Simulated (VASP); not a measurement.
# Sn2TeSe (P4/mmm) in VASP: single point with LDA

Aim: the single point of Sn2TeSe with LDA.

Everything below comes from runs of VASP 6.6.1. Logs are shortened: lines on timing, memory, paths and dates and some standing lists are left out, and cuts for length are marked.

## Step 1: The cell of the first run

Symmetry: P4/mmm, No. 123, tetragonal system. The conventional cell has a = 4.305 Å, b = 4.305 Å, c = 5.995 Å, α = 90.00°, β = 90.00°, γ = 90.00°. Sn (site symmetry 4/mmm) has 2 Se at 3.00 Å and 4 Te at 3.04 Å within 3.9 Å. Within 3.9 Å of Sn (site symmetry 4/mmm) lie 2 Te at 3.00 Å and 4 Se at 3.04 Å. Within 3.9 Å of Se (site symmetry 4/mmm) lie 6 Sn at 3.00 to 3.04 Å. Te (site symmetry 4/mmm) has 6 Sn at 3.00 to 3.04 Å within 3.9 Å.

## Step 2: Single point, LDA

File INCAR:

```
  PREC = Accurate
  ENCUT = 500
  EDIFF = 1E-6
  ISMEAR = -1
  SIGMA = 0.01
  LREAL = F
  LASPH = T
  NELM = 120
  ALGO = Normal
  ISIF = 2
  LWAVE = F
  LCHARG = F
  GGA = CA
  NBANDS = 50
  GGA_COMPAT = F
```

File KPOINTS:

```
regular mesh
0
Gamma
  2 2 2
```

File POSCAR:

```
Sn2TeSe
1.0
    6.0886839995      0.0000000000      0.0000000000
    0.0000000000      6.0886839995      0.0000000000
    0.0000000000      0.0000000000      5.9947773890
Sn Se Te
4 2 2
Direct
    0.0000000000      0.0000000000      0.0000000000
    0.0000000000      0.5000000000      0.5000000000
    0.5000000000      0.0000000000      0.5000000000
    0.5000000000      0.5000000000      0.0000000000
    0.5000000000      0.5000000000      0.5000000000
    0.0000000000      0.0000000000      0.5000000000
    0.0000000000      0.5000000000      0.0000000000
    0.5000000000      0.0000000000      0.0000000000
```

Potentials or basis: VASP PAW LDA potentials, release 64 (Sn_d, Se, Te).

Run with:

```sh
> cat potpaw_LDA.64/Sn_d/POTCAR potpaw_LDA.64/Se/POTCAR potpaw_LDA.64/Te/POTCAR > POTCAR
> mpirun -np 1 vasp_std > vasp.out
```

OUTCAR:

```text
PREC = Accurate
   ENCUT = 500
   EDIFF = 1E-6
   ISMEAR = -1
   LREAL = F
   LASPH = T
   NELM = 120
   ISIF = 2
   GGA = CA

 ion  position               nearest neighbor table
   1  0.000  0.000  0.000-   6 3.00   6 3.00   8 3.04   7 3.04   7 3.04   8 3.04
   2  0.000  0.500  0.500-   7 3.00   7 3.00   5 3.04   6 3.04   6 3.04   5 3.04
   3  0.500  0.000  0.500-   8 3.00   8 3.00   5 3.04   6 3.04   5 3.04   6 3.04
   4  0.500  0.500  0.000-   5 3.00   5 3.00   8 3.04   7 3.04   8 3.04   7 3.04
   5  0.500  0.500  0.500-   4 3.00   4 3.00   2 3.04   3 3.04   3 3.04   2 3.04
   6  0.000  0.000  0.500-   1 3.00   1 3.00   3 3.04   2 3.04   2 3.04   3 3.04
   7  0.000  0.500  0.000-   2 3.00   2 3.00   4 3.04   1 3.04   1 3.04   4 3.04
   8  0.500  0.000  0.000-   3 3.00   3 3.00   4 3.04   1 3.04   4 3.04   1 3.04
[... 7 lines left out ...]
 A1 = (   6.0886839995,   0.0000000000,   0.0000000000)
 A2 = (   0.0000000000,   6.0886839995,   0.0000000000)
 A3 = (   0.0000000000,   0.0000000000,   5.9947773890)

Analysis of symmetry for initial positions (statically):
=====================================================================
 Subroutine PRICEL returns following result:

  LATTYP: Found a simple tetragonal cell.
 ALAT       =     4.3053497445
 C/A-ratio  =     1.3924019522

  Lattice vectors:

 A1 = (   3.0443419997,  -3.0443419997,   0.0000000000)
 A2 = (   3.0443419997,   3.0443419998,   0.0000000000)
 A3 = (   0.0000000000,   0.0000000000,   5.9947773890)

   2 primitive cells build up your supercell.

 Routine SETGRP: Setting up the symmetry group for a
 simple tetragonal supercell.

 Subroutine GETGRP returns: Found 16 space group operations
 (whereof 16 operations were pure point group operations)
 out of a pool of 16 trial point group operations.

The static configuration has the point symmetry D_4h.

Analysis of symmetry for dynamics (positions and initial velocities):
=====================================================================
 Subroutine PRICEL returns following result:

  LATTYP: Found a simple tetragonal cell.
 ALAT       =     4.3053497445
 C/A-ratio  =     1.3924019522

  Lattice vectors:

 A1 = (   3.0443419997,  -3.0443419997,   0.0000000000)
 A2 = (   3.0443419997,   3.0443419998,   0.0000000000)
 A3 = (   0.0000000000,   0.0000000000,   5.9947773890)

   2 primitive cells build up your supercell.

 Routine SETGRP: Setting up the symmetry group for a
 simple tetragonal supercell.
[... 92 lines left out ...]
   EDIFFG = 0.1E-04   stopping-criterion for IOM
   NSW    =      0    number of steps for IOM
   IBRION =     -1    ionic relax: 0-MD 1-quasi-New 2-CG
   NFREE  =      0    steps in history (QN), initial steepest desc. (CG)
   ISIF   =      2    stress and relaxation
   ISYM   =      2    0-nonsym 1-usesym 2-fastsym
   POTIM  = 0.5000    time-step for ionic-motion
   TEBEG  =    0.0;   TEEND  =   0.0 temperature during run
   PSTRESS=    0.0 pullay stress
   NELECT =      80.0000    total number of electrons
   NUPDOWN=      -1.0000    fix difference up-down
   EMIN   =  10.00;   EMAX   =-10.00  energy-range for DOS
   EFERMI =   0.00;   METHOD = LEGACY
   ISMEAR =    -1;   SIGMA  =   0.01  broadening in eV -4-tet -1-fermi 0-gaus
   EFERMI_NEDOS =   21; number of points for ismear=-14 and -15
   IALGO  =     38    algorithm
   IMIX   =      4    mixing-type and parameters
     AMIX     =   0.40;   BMIX     =  1.00
     AMIX_MAG =   1.60;   BMIX_MAG =  1.00
  volume/ion in A,a.u.               =      27.78       187.47
  Fermi-wavevector in a.u.,A,eV,Ry     =   1.164568  2.200714 18.452474  1.356219
  Thomas-Fermi vector in A             =   2.301104
   LORBIT       =      0    0 simple, 1 ext, 2 COOP (PROOUT), +10 PAW based schemes
   GGA     = CA    functional components
   LHFCALC =     F    Hartree Fock is set to
   AEXX    =    0.0000 exact exchange contribution
   IVDW    =     0    specifies the selected vdW correction
   LEPSILON=     F    determine dielectric tensor
   LRPA    =     F    only Hartree local field effects (RPA)
 non-spin polarized calculation
  energy-cutoff  :      500.00
  volume of cell :      222.24
 maximum number of plane-waves:      5680
 NGX is ok and might be reduce to    48

 number of electron      80.0000041 magnetization

 Free energy of the ion-electron system (eV)
  ---------------------------------------------------
  ext. energy  EPLUGINS =         0.00000000
  ---------------------------------------------------
  free energy    TOTEN  =       -34.05507976 eV

  energy without entropy =      -34.05485419  energy(sigma->0) =      -34.05496697

 E-fermi :   7.0808     XC(G=0): -10.0568

 val. band max:        7.0239108571   @ k =   0.5000   0.5000   0.5000
 cond. band min:       7.1376940663   @ k =   0.5000   0.5000   0.5000
 fundamental gap:      0.1137832092
 Fermi energy:         7.0808020118

 k-point     1 :       0.0000    0.0000    0.0000
  band No.  band energies     occupation
      1     -15.2359      2.00000
      2     -15.2262      2.00000
      3     -15.1916      2.00000
      4     -15.1916      2.00000
      5     -15.1884      2.00000
      6     -15.1884      2.00000
[... 307 lines left out ...]
     49       7.4664      0.00000
     50       7.4665      0.00000

------------------------ aborting loop because EDIFF is reached ----------------------------------------

  FORCE on cell =-STRESS in cart. coord.  units (eV):
  Direction    XX          YY          ZZ          XY          YZ          ZX
  --------------------------------------------------------------------------------------
  -------------------------------------------------------------------------------------
  Total        0.0796328      0.0796328     -0.0141000      0.0000000      0.0000000      0.0000000
  in kB        0.5740933      0.5740933     -0.1016504      0.0000000      0.0000000      0.0000000
  external PRESSURE =       0.3488454 kB  Pullay stress =       0.0000000 kB

 VOLUME and BASIS-vectors are now :
 -----------------------------------------------------------------------------
  energy-cutoff  :      500.00
  volume of cell :      222.24
      direct lattice vectors                 reciprocal lattice vectors
     6.088683999  0.000000000  0.000000000     0.164239103  0.000000000  0.000000000
     0.000000000  6.088683999  0.000000000     0.000000000  0.164239103  0.000000000
     0.000000000  0.000000000  5.994777389     0.000000000  0.000000000  0.166811866

 POSITION                                       TOTAL-FORCE (eV/Angst)
 -----------------------------------------------------------------------------------
      0.00000      0.00000      0.00000         0.000000      0.000000     -0.000000
      0.00000      3.04434      2.99739         0.000000     -0.000000      0.000000
      3.04434      0.00000      2.99739         0.000000      0.000000     -0.000000
      3.04434      3.04434      0.00000         0.000000      0.000000     -0.000000
      3.04434      3.04434      2.99739        -0.000000     -0.000000      0.000000
      0.00000      0.00000      2.99739         0.000000      0.000000     -0.000000
      0.00000      3.04434      0.00000         0.000000      0.000000     -0.000000
      3.04434      0.00000      0.00000         0.000000      0.000000     -0.000000
 -----------------------------------------------------------------------------------
    total drift:                                0.000000      0.000000     -0.000000

  FREE ENERGIE OF THE ION-ELECTRON SYSTEM (eV)
  ---------------------------------------------------
  free  energy   TOTEN  =       -34.0550797620 eV

  energy  without entropy=      -34.0548541869  energy(sigma->0) =      -34.05496697
```

Wall time 64 s (1 thread of Intel Xeon (Emerald Rapids), shared host); peak memory 0.28 GiB.

Results:

| Item | Value |
| --- | --- |
| Free energy | -34.0551 eV |
| Pressure | 0.0 GPa |
| Band gap on the k mesh | 0.11 eV |

Caveat: the k points lie up to 0.52 Å⁻¹ apart; semilocal functionals underestimate gaps, and a narrow one can read as zero; spin-orbit coupling is left out, which moves the levels of the heavy elements. A k mesh can miss the band edges.
